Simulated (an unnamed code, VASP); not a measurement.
MgSe in VASP and in the unnamed code

```
Mg Se
1.0
     0.00000    2.96843    2.96843
     2.96843    0.00000    2.96843
     2.96843    2.96843    0.00000
Mg Se
1 1
Direct
  0.00000 0.00000 0.00000
  0.25000 0.25000 0.25000
```

Alike in both runs: task single point; functional PBEsol; k mesh 8 × 8 × 8; occupations gaussian, width 0.02 eV; no spin polarisation.

|  | VASP | unnamed code |
| --- | --- | --- |
| version | VASP 6.6.1 | unnamed code |
| potentials or method | VASP PAW PBE potentials, release 64 (Mg, Se), cutoff 600 eV | scalar-relativistic, plane waves, PAW |
| valence electrons in the cell | 8 | 26 |

```tsv
	VASP	unnamed code	unnamed code less VASP
gap on the k mesh at the Fermi level (eV)	2.52	2.52	-0.002
least direct gap on the mesh (eV)	2.52	2.52	-0.002
pressure (GPa)	0.0	0.0	0.00
```

VASP's potentials were made for PBE, not for PBEsol, and the unnamed code warns of the same on its side. The functional is the same, so the differences come from potentials, cutoffs and numerics. VASP's potentials hold 8 valence electrons a cell and the unnamed code's 26, so a difference there can come from the potentials and not from the codes.

Time and hardware:

- unnamed code: 0.57 s of wall time on 4 threads of an AMD EPYC 9R45 (Zen 5), started by `dft run input.yaml --threads 4 --pin off --max-ram 10240MiB --backend cpu --events-out ev --progress --plain --runs-dir out`.

Each run was timed once on a shared host, so it is rough. A run may also have computed things that aren't shown. The unnamed code was a development build.
